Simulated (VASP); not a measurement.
# GaSb2 (P6/mmm) in VASP: relaxation of cell and atoms with PBE

Aim: the relaxation of cell and atoms of GaSb2 with PBE.

Program: VASP 6.6.1. These are calculated values, not measurements. Logs are shortened: lines on timing, memory, paths and dates and some standing lists are left out, and cuts for length are marked.

## (1) The cell of the first run

Symmetry: P6/mmm, No. 191, hexagonal system. Conventional cell: a = 5.396 Å, b = 5.396 Å, c = 3.178 Å, α = 90.00°, β = 90.00°, γ = 120.00°. Within 4.2 Å of Ga (site symmetry 6/mmm) lie 2 Ga at 3.18 Å and 12 Sb at 3.50 Å. Sb (site symmetry -6m2) has 5 Sb at 3.12 to 3.18 Å and 6 Ga at 3.50 Å within 4.1 Å.

## (2) Relaxation of cell and atoms, PBE

The input, INCAR:

```
ALGO = Normal ; EDIFF = 1E-6
EDIFFG = -0.01 ; ENCUT = 600
GGA = PE ; IBRION = 2
ISIF = 3 ; ISMEAR = 0
LASPH = True ; LCHARG = False
LREAL = False ; LWAVE = False
NELM = 80 ; NSW = 80
PREC = Accurate ; SIGMA = 0.1
```

The input, KPOINTS:

```
k-points
0
Gamma
  9 9 14
```

The input, POSCAR:

```
GaSb2
1.0
    5.3957990055      0.0000000000      0.0000000000
   -2.6978995027      4.6728990125      0.0000000000
    0.0000000000      0.0000000000      3.1778623183
Ga Sb
1 2
Direct
    0.0000000000      0.0000000000      0.0000000000
    0.6666666667      0.3333333333      0.5000000000
    0.3333333333      0.6666666667      0.5000000000
```

Potentials or basis: VASP PAW PBE potentials, release 64 (Ga_d, Sb).

Command:

```bash
$ cat potpaw_PBE.64/Ga_d/POTCAR potpaw_PBE.64/Sb/POTCAR > POTCAR
$ mpirun -np 1 vasp_std > vasp.out
```

OUTCAR:

```text
EDIFF = 1E-6
   EDIFFG = -0.01
   ENCUT = 600
   GGA = PE
   IBRION = 2
   ISIF = 3
   ISMEAR = 0
   LASPH = True
   LREAL = False
   NELM = 80
   NSW = 80
   PREC = Accurate

 ion  position               nearest neighbor table
   1  0.000  0.000  0.000-
   2  0.667  0.333  0.500-   3 3.12   3 3.12   3 3.12
   3  0.333  0.667  0.500-   2 3.12   2 3.12   2 3.12

  LATTYP: Found a hexagonal cell.
 ALAT       =     5.3957990055
 C/A-ratio  =     0.5889512035

  Lattice vectors:

 A1 = (   5.3957990055,   0.0000000000,   0.0000000000)
 A2 = (  -2.6978995027,   4.6728990125,   0.0000000000)
 A3 = (   0.0000000000,   0.0000000000,   3.1778623183)

Analysis of symmetry for initial positions (statically):
=====================================================================
 Subroutine PRICEL returns:
 Original cell was already a primitive cell.

 Routine SETGRP: Setting up the symmetry group for a
 hexagonal supercell.

 Subroutine GETGRP returns: Found 24 space group operations
 (whereof 24 operations were pure point group operations)
 out of a pool of 24 trial point group operations.

The static configuration has the point symmetry D_6h.

Analysis of symmetry for dynamics (positions and initial velocities):
=====================================================================
 Subroutine PRICEL returns:
 Original cell was already a primitive cell.

 Routine SETGRP: Setting up the symmetry group for a
 hexagonal supercell.

 Subroutine GETGRP returns: Found 24 space group operations
 (whereof 24 operations were pure point group operations)
 out of a pool of 24 trial point group operations.

The dynamic configuration has the point symmetry D_6h.

 Subroutine INISYM returns: Found 24 space group operations
 (whereof 24 operations are pure point group operations),
 and found     1 'primitive' translations

----------------------------------------------------------------------------------------

                                     Primitive cell

  volume of cell :      80.1267

  direct lattice vectors                    reciprocal lattice vectors
     5.395799005  0.000000000  0.000000000     0.185329364  0.106999958  0.000000000
    -2.697899503  4.672899013  0.000000000     0.000000000  0.213999917  0.000000000
     0.000000000  0.000000000  3.177862318     0.000000000  0.000000000  0.314676943

  length of vectors
     5.395799005  5.395799005  3.177862318     0.213999917  0.213999917  0.314676943

  position of ions in fractional coordinates (direct lattice)
     0.000000000  0.000000000  0.000000000
     0.666666667  0.333333333  0.500000000
     0.333333333  0.666666667  0.500000000

  ion indices of the primitive-cell ions
   primitive index   ion index
                 1           1
                 2           2
                 3           3

----------------------------------------------------------------------------------------

 KPOINTS: k-points

Automatic generation of k-mesh.
 Grid dimensions read from file:
 generate k-points for:    9    9   14

 Generating k-lattice:

  Cartesian coordinates                     Fractional coordinates (reciprocal lattice)
     0.020592152  0.011888884  0.000000000     0.111111111  0.000000000  0.000000000
     0.000000000  0.023777769  0.000000000     0.000000000  0.111111111  0.000000000
     0.000000000  0.000000000  0.022476925     0.000000000  0.000000000  0.071428571

  Length of vectors
     0.023777769  0.023777769  0.022476925

  Shift w.r.t. Gamma in fractional coordinates (k-lattice)
     0.000000000  0.000000000  0.000000000

 Subroutine IBZKPT returns following result:
 ===========================================

 Found     96 irreducible k-points:

 Following reciprocal coordinates:
            Coordinates               Weight
  0.000000  0.000000  0.000000      1.000000
  0.111111  0.000000  0.000000      6.000000
  0.222222  0.000000  0.000000      6.000000
  0.333333 -0.000000  0.000000      6.000000
  0.444444  0.000000  0.000000      6.000000
  0.111111  0.111111  0.000000      6.000000
[... 16 lines left out ...]
  0.333333  0.222222  0.071429     24.000000
  0.333333  0.333333  0.071429      4.000000
 [... further k-points ...]
   k-points           NKPTS =     96   k-points in BZ     NKDIM =     96   number of bands    NBANDS=     15
   number of dos      NEDOS =    301   number of ions     NIONS =      3
   total plane-waves  NPLWV =  64512
   dimension x,y,z NGX =    48 NGY =   48 NGZ =   28
   dimension x,y,z NGXF=    96 NGYF=   96 NGZF=   56
   ions per type =               1   2
   NGX,Y,Z   is equivalent  to a cutoff of  14.79, 14.79, 14.65 a.u.
   NGXF,Y,Z  is equivalent  to a cutoff of  29.58, 29.58, 29.30 a.u.
 SYSTEM =  unknown system
   PREC   = accura    normal or accurate (medium, high low for compatibility)
   ISTART =      0    job   : 0-new  1-cont  2-samecut
   ICHARG =      2    charge: 1-file 2-atom 10-const
   ISPIN  =      1    spin polarized calculation?
   LNONCOLLINEAR =      F non collinear calculations
   LSORBIT =      F    spin-orbit coupling
   LASPH  =      T    aspherical Exc in radial PAW
   ENCUT  =  600.0 eV  44.10 Ry    6.64 a.u.  10.78 10.78  6.35*2*pi/ulx,y,z
   NELM   =     80;   NELMIN=  2; NELMDL= -5     # of ELM steps
   EDIFF  = 0.1E-05   stopping-criterion for ELM
   LREAL  =      F    real-space projection
   EDIFFG = -.1E-01   stopping-criterion for IOM
   NSW    =     80    number of steps for IOM
   IBRION =      2    ionic relax: 0-MD 1-quasi-New 2-CG
   NFREE  =      1    steps in history (QN), initial steepest desc. (CG)
   ISIF   =      3    stress and relaxation
   ISYM   =      2    0-nonsym 1-usesym 2-fastsym
   POTIM  = 0.5000    time-step for ionic-motion
   TEBEG  =    0.0;   TEEND  =   0.0 temperature during run
   PSTRESS=    0.0 pullay stress
   NELECT =      23.0000    total number of electrons
   NUPDOWN=      -1.0000    fix difference up-down
   EMIN   =  10.00;   EMAX   =-10.00  energy-range for DOS
   EFERMI =   0.00;   METHOD = LEGACY
   ISMEAR =     0;   SIGMA  =   0.10  broadening in eV -4-tet -1-fermi 0-gaus
   EFERMI_NEDOS =   21; number of points for ismear=-14 and -15
   IALGO  =     38    algorithm
   IMIX   =      4    mixing-type and parameters
     AMIX     =   0.40;   BMIX     =  1.00
     AMIX_MAG =   1.60;   BMIX_MAG =  1.00
  volume/ion in A,a.u.               =      26.71       180.24
  Fermi-wavevector in a.u.,A,eV,Ry     =   1.079920  2.040753 15.867493  1.166228
  Thomas-Fermi vector in A             =   2.215898
   LORBIT       =      0    0 simple, 1 ext, 2 COOP (PROOUT), +10 PAW based schemes
   GGA     = PE    functional components
   LHFCALC =     F    Hartree Fock is set to
   AEXX    =    0.0000 exact exchange contribution
   IVDW    =     0    specifies the selected vdW correction
   LEPSILON=     F    determine dielectric tensor
   LRPA    =     F    only Hartree local field effects (RPA)
 conjugate gradient relaxation of ions
 non-spin polarized calculation
 Gauss-broadening in eV      SIGMA  =   0.10
  energy-cutoff  :      600.00
  volume of cell :       80.13
 maximum number of plane-waves:      2725
 NGX is ok and might be reduce to    48
   NGX = 21   NGY = 21   NGZ = 13

--------------------------------------- Ionic step        1  -------------------------------------------

 number of electron      23.0000007 magnetization

 Free energy of the ion-electron system (eV)
  ---------------------------------------------------
  ext. energy  EPLUGINS =         0.00000000
  ---------------------------------------------------
  free energy    TOTEN  =       -10.80318205 eV

  energy without entropy =      -10.79560510  energy(sigma->0) =      -10.79939357

------------------------ aborting loop because EDIFF is reached ----------------------------------------

  FORCE on cell =-STRESS in cart. coord.  units (eV):
  Direction    XX          YY          ZZ          XY          YZ          ZX
  --------------------------------------------------------------------------------------
  -------------------------------------------------------------------------------------
  Total        0.0143139      0.0143139     -0.5693094      0.0000000      0.0000000      0.0000000
  in kB        0.2862149      0.2862149    -11.3836540      0.0000000      0.0000000      0.0000000
  external PRESSURE =      -3.6037414 kB  Pullay stress =       0.0000000 kB

 VOLUME and BASIS-vectors are now :
 -----------------------------------------------------------------------------
  energy-cutoff  :      600.00
  volume of cell :       80.13
      direct lattice vectors                 reciprocal lattice vectors
     5.395799005  0.000000000  0.000000000     0.185329364  0.106999958  0.000000000
    -2.697899503  4.672899013  0.000000000     0.000000000  0.213999917  0.000000000
     0.000000000  0.000000000  3.177862318     0.000000000  0.000000000  0.314676943
[... 38 lines left out ...]
 POSITION                                       TOTAL-FORCE (eV/Angst)
 -----------------------------------------------------------------------------------
      5.39704      0.00000      0.00000        -0.000000      0.000000      0.000000
      2.69852      1.55799      1.57438         0.000000      0.000000     -0.000000
     -0.00000      3.11598      1.57438        -0.000000     -0.000000      0.000000
 -----------------------------------------------------------------------------------
    total drift:                                0.000000     -0.000000      0.000000

  FREE ENERGIE OF THE ION-ELECTRON SYSTEM (eV)
  ---------------------------------------------------
  free  energy   TOTEN  =       -10.8060697178 eV

  energy  without entropy=      -10.7986967685  energy(sigma->0) =      -10.80238324

--------------------------------------- Ionic step        3  -------------------------------------------

 number of electron      23.0000008 magnetization

 E-fermi :   6.7996     XC(G=0): -10.0011

 val. band max:        6.7902835625   @ k =   0.2222   0.1111   0.5000
 cond. band min:       6.8144161638   @ k =   0.3333   0.3333   0.3571
 fundamental gap:      0.0241326012
 Fermi energy:         6.7995617669

 k-point     1 :       0.0000    0.0000    0.0000
  band No.  band energies     occupation
      1      -8.1329      2.00000
      2      -8.0804      2.00000
      3      -8.0804      2.00000
      4      -8.0297      2.00000
      5      -8.0297      2.00000
      6      -5.4048      2.00000
      7      -1.2522      2.00000
      8       1.7002      2.00000
      9       3.0094      2.00000
     10       3.0094      2.00000
     11       4.4976      2.00000
     12       4.4976      2.00000
     13       9.6871      0.00000
     14      13.1736      0.00000
     15      13.4704      0.00000
[... 436 lines left out ...]
 POSITION                                       TOTAL-FORCE (eV/Angst)
 -----------------------------------------------------------------------------------
     -0.00000      0.00000      0.00000         0.000000      0.000000      0.000000
      2.69856      1.55801      1.57352         0.000000     -0.000000      0.000000
     -0.00000      3.11603      1.57352        -0.000000      0.000000     -0.000000
 -----------------------------------------------------------------------------------
    total drift:                                0.000000     -0.000000      0.000000

  FREE ENERGIE OF THE ION-ELECTRON SYSTEM (eV)
  ---------------------------------------------------
  free  energy   TOTEN  =       -10.8060864244 eV

  energy  without entropy=      -10.7987065399  energy(sigma->0) =      -10.80239648

--------------------------------------- Ionic step        4  -------------------------------------------

 number of electron      23.0000008 magnetization

 Free energy of the ion-electron system (eV)
  ---------------------------------------------------
  ext. energy  EPLUGINS =         0.00000000
  ---------------------------------------------------
  free energy    TOTEN  =       -10.80611519 eV

  energy without entropy =      -10.79864436  energy(sigma->0) =      -10.80237977

 E-fermi :   6.7755     XC(G=0):  -9.9923

 val. band max:        6.7669806911   @ k =   0.2222   0.1111   0.5000
 cond. band min:       6.7883495358   @ k =   0.3333   0.3333   0.3571
 fundamental gap:      0.0213688447
 Fermi energy:         6.7755412519

 k-point     1 :       0.0000    0.0000    0.0000
  band No.  band energies     occupation
      1      -8.1565      2.00000
      2      -8.1040      2.00000
      3      -8.1040      2.00000
      4      -8.0532      2.00000
      5      -8.0532      2.00000
      6      -5.4130      2.00000
      7      -1.2834      2.00000
      8       1.6707      2.00000
      9       2.9939      2.00000
     10       2.9939      2.00000
     11       4.4789      2.00000
     12       4.4789      2.00000
     13       9.6837      0.00000
     14      13.1508      0.00000
     15      13.4620      0.00000
[... 436 lines left out ...]
 POSITION                                       TOTAL-FORCE (eV/Angst)
 -----------------------------------------------------------------------------------
     -2.70151      4.67915      3.14641         0.000000     -0.000000     -0.000000
      2.70151      1.55972      1.57320        -0.000000     -0.000000      0.000000
     -0.00000      3.11943      1.57320         0.000000      0.000000     -0.000000
 -----------------------------------------------------------------------------------
    total drift:                               -0.000000      0.000000      0.000000

  FREE ENERGIE OF THE ION-ELECTRON SYSTEM (eV)
  ---------------------------------------------------
  free  energy   TOTEN  =       -10.8061151862 eV

  energy  without entropy=      -10.7986443567  energy(sigma->0) =      -10.80237977

 reached required accuracy - stopping structural energy minimisation
```

Wall time 3.2 min (1 thread of Intel Xeon 6975P-C (Granite Rapids), shared host); peak memory 0.35 GiB.

Results:

* Free energy: -10.8061 eV
* Relaxed volume: 26.52 Å³/atom
* Relaxed cell: a = 5.403 Å, b = 5.403 Å, c = 3.146 Å, α = 90.00°, β = 90.00°, γ = 120.00°
* Space group after relaxing (to 0.05 Å): P6/mmm (No. 191)
* Energy gained by relaxing: 1.0 meV/atom
* Ionic steps: 4
* Pressure after relaxing: 0.0 GPa

Step by step:
| step | energy change (eV) | largest force (eV/Å) | pressure (GPa) | volume (Å³) |
| --- | --- | --- | --- | --- |
| 1 | 0.0000 | 0.0000 | -0.36 | 80.13 |
| 2 | -0.0029 | 0.0000 | 0.05 | 79.43 |
| 3 | -0.0029 | 0.0000 | 0.09 | 79.39 |
| 4 | -0.0029 | 0.0000 | -0.03 | 79.55 |

Final structure:
```cif
data_structure
_symmetry_space_group_name_H-M 'P 1'
_symmetry_Int_Tables_number 1
_cell_length_a 5.4030
_cell_length_b 5.4030
_cell_length_c 3.1464
_cell_angle_alpha 90.000
_cell_angle_beta 90.000
_cell_angle_gamma 120.000
_cell_volume 79.55
loop_
_atom_site_label
_atom_site_type_symbol
_atom_site_fract_x
_atom_site_fract_y
_atom_site_fract_z
_atom_site_occupancy
Ga1 Ga 0.00000 0.00000 0.00000 1
Sb1 Sb 0.66667 0.33333 0.50000 1
Sb2 Sb 0.33333 0.66667 0.50000 1
```

Caveat: spin-orbit coupling is left out, which moves the levels of the heavy elements.
